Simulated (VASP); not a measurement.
# CoSi2 (I4/mmm) in VASP: further runs, part 3 of 3

VASP 6.6.1. The steps go on from the part before.

### Step 5. Single point, PBE

This run uses another cell than the first one, of the same volume but with other edges.

INCAR reads:

```
SYSTEM = CoSi2
ALGO = Normal ; EDIFF = 1E-6
ENCUT = 520 ; GGA = PE
ISIF = 2 ; ISMEAR = 0
LASPH = .TRUE. ; LCHARG = .FALSE.
LREAL = .FALSE. ; LWAVE = .FALSE.
NBANDS = 16 ; NELM = 80
PREC = Accurate ; SIGMA = 0.15
```

KPOINTS reads:

```
k-points
0
G
  18 18 18
  0 0 0
```

POSCAR reads:

```
CoSi2
1.0
    0.0000000000      2.5219192086      3.0263030503
    2.5219192086      0.0000000000      3.0263030503
    2.5219192086      2.5219192086      0.0000000000
Co Si
1 2
Direct
    0.0000000000      0.0000000000      0.0000000000
    0.2500000000      0.2500000000      0.2500000000
    0.7500000000      0.7500000000      0.7500000000
```

Potentials or basis: VASP PAW PBE potentials, release 64 (Co, Si).

Launch:

```bash
$ cat potpaw_PBE.64/Co/POTCAR potpaw_PBE.64/Si/POTCAR > POTCAR
$ mpirun -np 1 vasp_std > vasp.out
```

OUTCAR:

```text
SYSTEM = CoSi2
   EDIFF = 1E-6
   ENCUT = 520
   GGA = PE
   ISIF = 2
   ISMEAR = 0
   LASPH = .TRUE.
   LREAL = .FALSE.
   NELM = 80
   PREC = Accurate

 ion  position               nearest neighbor table
   1  0.000  0.000  0.000-   3 2.34   3 2.34   2 2.34   2 2.34   3 2.34   2 2.34   3 2.34   2 2.34

   2  0.250  0.250  0.250-   1 2.34   1 2.34   1 2.34   1 2.34   3 2.52   3 2.52   3 2.52   3 2.52
                             3 3.03   3 3.03
   3  0.750  0.750  0.750-   1 2.34   1 2.34   1 2.34   1 2.34   2 2.52   2 2.52   2 2.52   2 2.52
                             2 3.03   2 3.03

  LATTYP: Found a body centered tetragonal cell.
 ALAT       =     3.5665323480
 C/A-ratio  =     1.6970562748

  Lattice vectors:

 A1 = (  -2.5219192086,   0.0000000000,   3.0263030503)
 A2 = (   2.5219192086,   0.0000000000,   3.0263030503)
 A3 = (   0.0000000000,   2.5219192086,  -3.0263030503)

Analysis of symmetry for initial positions (statically):
=====================================================================
 Subroutine PRICEL returns:
 Original cell was already a primitive cell.

[... 166 lines left out ...]
  ext. energy  EPLUGINS =         0.00000000
  ---------------------------------------------------
  free energy    TOTEN  =       -19.09204339 eV

  energy without entropy =      -19.07952658  energy(sigma->0) =      -19.08578498

 E-fermi :  10.1016     XC(G=0): -11.7428

 val. band max:       10.1014250666   @ k =  -0.3889   0.1667   0.0556
 cond. band min:      10.1018255512   @ k =   0.2778   0.1667   0.0000
 fundamental gap:      0.0004004846
 Fermi energy:        10.1015613622

 k-point     1 :       0.0000    0.0000    0.0000
  band No.  band energies     occupation
      1      -3.2049      2.00000
      2       5.8603      2.00000
      3       5.8603      2.00000
      4       6.6252      2.00000
      5       7.7447      2.00000
      6       8.6080      2.00000
[... 433 lines left out ...]
      3       6.3278      2.00000
      4       6.5153      2.00000
      5       7.8641      2.00000
      6       8.2948      2.00000
[... 8 lines left out ...]
     15      17.5816      0.00000
     16      17.9792      0.00000

 [... further k-points ...]
[... 5 lines left out ...]
  --------------------------------------------------------------------------------------
  -------------------------------------------------------------------------------------
  Total        1.4953156      1.4953156     -1.9134828      0.0000000     -0.0000000      0.0000000
  in kB       62.2355733     62.2355733    -79.6398437      0.0000000     -0.0000000      0.0000000
  external PRESSURE =      14.9437677 kB  Pullay stress =       0.0000000 kB

 VOLUME and BASIS-vectors are now :
 -----------------------------------------------------------------------------
  energy-cutoff  :      520.00
  volume of cell :       38.50
      direct lattice vectors                 reciprocal lattice vectors
     0.000000000  2.521919209  3.026303050    -0.198261704  0.198261704  0.165218087
     2.521919209  0.000000000  3.026303050     0.198261704 -0.198261704  0.165218087
     2.521919209  2.521919209  0.000000000     0.198261704  0.198261704 -0.165218087

 POSITION                                       TOTAL-FORCE (eV/Angst)
 -----------------------------------------------------------------------------------
      0.00000      0.00000      0.00000         0.000000     -0.000000     -0.000000
      1.26096      1.26096      1.51315        -0.000000      0.000000      0.000000
      3.78288      3.78288      4.53945        -0.000000     -0.000000     -0.000000
 -----------------------------------------------------------------------------------
    total drift:                                0.000000     -0.000000     -0.000000

  FREE ENERGIE OF THE ION-ELECTRON SYSTEM (eV)
  ---------------------------------------------------
  free  energy   TOTEN  =       -19.0920433917 eV

  energy  without entropy=      -19.0795265763  energy(sigma->0) =      -19.08578498
```

OSZICAR:

```text
N       E                     dE             d eps       ncg     rms          rms(c)
DAV:   1     0.597713318736E+02    0.59771E+02   -0.68055E+03 15456   0.102E+03
DAV:   2    -0.175508701434E+02   -0.77322E+02   -0.68873E+02 17152   0.201E+02
DAV:   3    -0.206100984854E+02   -0.30592E+01   -0.30024E+01 20392   0.443E+01
DAV:   4    -0.206628980550E+02   -0.52800E-01   -0.52765E-01 18560   0.557E+00
DAV:   5    -0.206644685319E+02   -0.15705E-02   -0.15704E-02 20744   0.983E-01    0.149E+01
DAV:   6    -0.254543720065E+02   -0.47899E+01   -0.27344E+01 16760   0.111E+02    0.207E+01
DAV:   7    -0.191028719292E+02    0.63515E+01   -0.12752E+01 19352   0.872E+01    0.331E+00
DAV:   8    -0.191297764422E+02   -0.26905E-01   -0.10105E+00 19752   0.767E+00    0.217E+00
DAV:   9    -0.190930644208E+02    0.36712E-01   -0.10826E-01 18184   0.617E+00    0.562E-01
DAV:  10    -0.190925770389E+02    0.48738E-03   -0.10154E-02 22104   0.194E+00    0.233E-01
DAV:  11    -0.190920150998E+02    0.56194E-03   -0.16633E-03 20224   0.800E-01    0.527E-02
DAV:  12    -0.190920497579E+02   -0.34658E-04   -0.15327E-04 21168   0.971E-02    0.238E-02
DAV:  13    -0.190920433060E+02    0.64520E-05   -0.13415E-05 22592   0.653E-02    0.102E-02
DAV:  14    -0.190920433917E+02   -0.85736E-07   -0.12159E-06 11936   0.932E-03
   1 F= -.19092043E+02 E0= -.19085785E+02  d E =-.125168E-01
```

stdout:

```text
POSCAR found type information on POSCAR CoSi
 POSCAR found :  2 types and       3 ions
 scaLAPACK will be used
 LDA part: xc-table for (Slater+PW92), standard interpolation
 POSCAR, INCAR and KPOINTS ok, starting setup
 FFT: planning ... GRIDC
 FFT: planning ... GRID_SOFT
 FFT: planning ... GRID
 WAVECAR not read
 entering main loop
```

Run time: 6.5 min. Hardware: 1 thread of Intel Xeon Platinum 8375C at 2.90GHz (Ice Lake), shared host; peak memory 0.4 GiB.

Results:

```yaml
Free_energy: -19.0920 eV
Pressure: 1.5 GPa
Band_gap_on_the_k_mesh: zero (an odd number of electrons rules out a gap without spin polarisation)
```

Stress tensor (GPa, compression positive):
```
 6.22  0.00  0.00
 0.00  6.22  0.00
 0.00  0.00 -7.96
```

Levels at points of the mesh, in eV from the Fermi level:
```
           k point  band 7  band 8  band 9  band 10  band 11  band 12
(0.00, 0.00, 0.00)    0.95    1.09    2.53     2.53     3.00     4.15
(0.50, 0.00, 0.00)   -1.43   -1.30    0.09     2.37     3.19     3.36
(0.50, 0.50, 0.00)   -2.11   -2.11   -1.17     2.32     3.28     8.41
(0.50, 0.00, 0.50)   -2.01   -1.40   -1.08     1.07     2.66     7.14
```

Caveat: the run has no spin polarisation. Spin polarisation is off, so any magnetic state and its effect on volume and gap are missing.

### Step 6. Single point, PBE

This run uses another cell than the first one, of the same volume but with other edges.

INCAR reads:

```
SYSTEM = CoSi2
  ALGO = Normal
  EDIFF = 1E-6
  ENCUT = 520
  GGA = PE
  ISIF = 2
  ISMEAR = 0
  LASPH = .TRUE.
  LCHARG = .FALSE.
  LREAL = .FALSE.
  LWAVE = .FALSE.
  NBANDS = 16
  NELM = 100
  PREC = Accurate
  SIGMA = 0.15
```

KPOINTS is that of step 5.

POSCAR reads:

```
CoSi2
1.0
    0.0000000000      2.9113430611      2.2708475877
    2.9113430611      0.0000000000      2.2708475877
    2.9113430611      2.9113430611      0.0000000000
Co Si
1 2
Direct
    0.0000000000      0.0000000000      0.0000000000
    0.2500000000      0.2500000000      0.2500000000
    0.7500000000      0.7500000000      0.7500000000
```

Potentials or basis: VASP PAW PBE potentials, release 64 (Co, Si).

Launch:

```bash
$ cat potpaw_PBE.64/Co/POTCAR potpaw_PBE.64/Si/POTCAR > POTCAR
$ mpirun -np 1 vasp_std > vasp.out
```

Run time: 6.5 min. Hardware: 1 thread of Intel Xeon Platinum 8375C at 2.90GHz (Ice Lake), shared host; peak memory 0.4 GiB.

Results (log left out):

* Free energy: -18.5669 eV
* Pressure: 6.3 GPa
* Band gap on the k mesh: zero (an odd number of electrons rules out a gap without spin polarisation)

Stress tensor (GPa, compression positive):
```
-9.17  0.00  0.00
 0.00 -9.17  0.00
 0.00  0.00 37.10
```

Levels at points of the mesh, in eV from the Fermi level:
```tsv
k point	band 5	band 6	band 7	band 8	band 9	band 10	band 11	band 12	band 13	band 14
(0.00, 0.00, 0.00)	-2.30	-1.37	1.35	1.38	2.16	2.16	3.80	3.80	4.62	4.62
(0.50, 0.00, 0.00)	-1.92	-1.37	-1.25	-1.24	-0.57	2.16	2.95	4.47	6.17	8.58
(0.50, 0.50, 0.00)	-4.56	-1.63	-1.63	-1.36	-1.34	0.52	2.03	9.39	9.39	9.49
(0.50, 0.00, 0.50)	-2.60	-2.09	-1.43	-1.34	-1.07	2.24	3.63	6.31	7.12	9.55
```

Caveat: the cell stands under pressure; the run has no spin polarisation.

### Step 7. Single point, PBE

This run uses another cell than the first one, of the same volume but with other edges.

INCAR reads:

```
PREC = Accurate
ENCUT = 520
EDIFF = 1E-7
ISMEAR = 0
SIGMA = 0.15
LREAL = False
LASPH = True
NELM = 100
ALGO = Normal
ISIF = 2
LWAVE = False
LCHARG = False
GGA = PE
NBANDS = 16
```

KPOINTS reads:

```
Automatic mesh
0
Gamma
  18 18 18
```

POSCAR reads:

```
CoSi2
1.0
    0.0000000000      2.4555218376      3.1921783889
    2.4555218376      0.0000000000      3.1921783889
    2.4555218376      2.4555218376      0.0000000000
Co Si
1 2
Direct
    0.0000000000      0.0000000000      0.0000000000
    0.2500000000      0.2500000000      0.2500000000
    0.7500000000      0.7500000000      0.7500000000
```

Launch:

```bash
$ cat potpaw_PBE.64/Co/POTCAR potpaw_PBE.64/Si/POTCAR > POTCAR
$ mpirun -np 1 vasp_std > vasp.out
```

Wall time 7.9 min (1 thread of Intel Xeon Platinum 8375C at 2.90GHz (Ice Lake), shared host); peak memory 0.4 GiB.

Results (log left out):

```
Free energy            : -18.8597 eV
Pressure               : 3.2 GPa
Band gap on the k mesh : zero (an odd number of electrons rules out a gap without spin polarisation)
```

Stress tensor (GPa, compression positive):
```
 10.80   0.00   0.00
  0.00  10.80   0.00
  0.00   0.00 -11.99
```

Levels at points of the mesh, in eV from the Fermi level:
| k point | band 6 | band 7 | band 8 | band 9 | band 10 | band 11 | band 12 | band 13 |
| --- | --- | --- | --- | --- | --- | --- | --- | --- |
| (0.00, 0.00, 0.00) | -1.33 | -0.31 | 1.18 | 2.11 | 2.11 | 2.49 | 4.48 | 4.48 |
| (0.50, 0.00, 0.00) | -1.88 | -1.59 | -1.11 | 0.28 | 1.82 | 3.19 | 3.52 | 5.34 |
| (0.50, 0.50, 0.00) | -2.63 | -2.16 | -2.16 | -1.09 | 2.60 | 3.25 | 7.92 | 8.43 |
| (0.50, 0.00, 0.50) | -2.69 | -2.16 | -1.19 | -0.88 | 0.80 | 2.55 | 6.39 | 7.20 |

Caveat: the cell stands under pressure; the run has no spin polarisation. Spin polarisation is off, so any magnetic state and its effect on volume and gap are missing.

### Step 8. The runs side by side

| cell | gap on the mesh (eV) | pressure (GPa) |
| --- | --- | --- |
| a = 3.684, b = 3.684, c = 4.254 Å, angles 54.7, 54.7, 70.5°, 3 atoms | none | 14.8 |
| a = 4.135, b = 4.135, c = 3.377 Å, angles 65.9, 65.9, 48.2°, 3 atoms | none | 5.8 |
| a = 3.713, b = 3.713, c = 4.001 Å, angles 57.4, 57.4, 65.2°, 3 atoms | none | 2.1 |
| a = 3.939, b = 3.939, c = 3.567 Å, angles 63.1, 63.1, 53.8°, 3 atoms | none | 1.5 |
| a = 3.692, b = 3.692, c = 4.117 Å, angles 56.1, 56.1, 67.8°, 3 atoms | none | 6.3 |
| a = 4.027, b = 4.027, c = 3.473 Å, angles 64.5, 64.5, 51.1°, 3 atoms | none | 3.2 |

Alike in all rows: task single point; level PBE; potentials or basis VASP PAW PBE potentials, release 64 (Co, Si); no spin polarisation; k mesh 18 × 18 × 18; cutoff (eV) 520; smearing gaussian 0.15 eV.

Caveats: the run has no spin polarisation; the cell stands under pressure (at least some runs).

Total energies depend on the potentials used, so only differences within one code and one set of settings carry meaning.
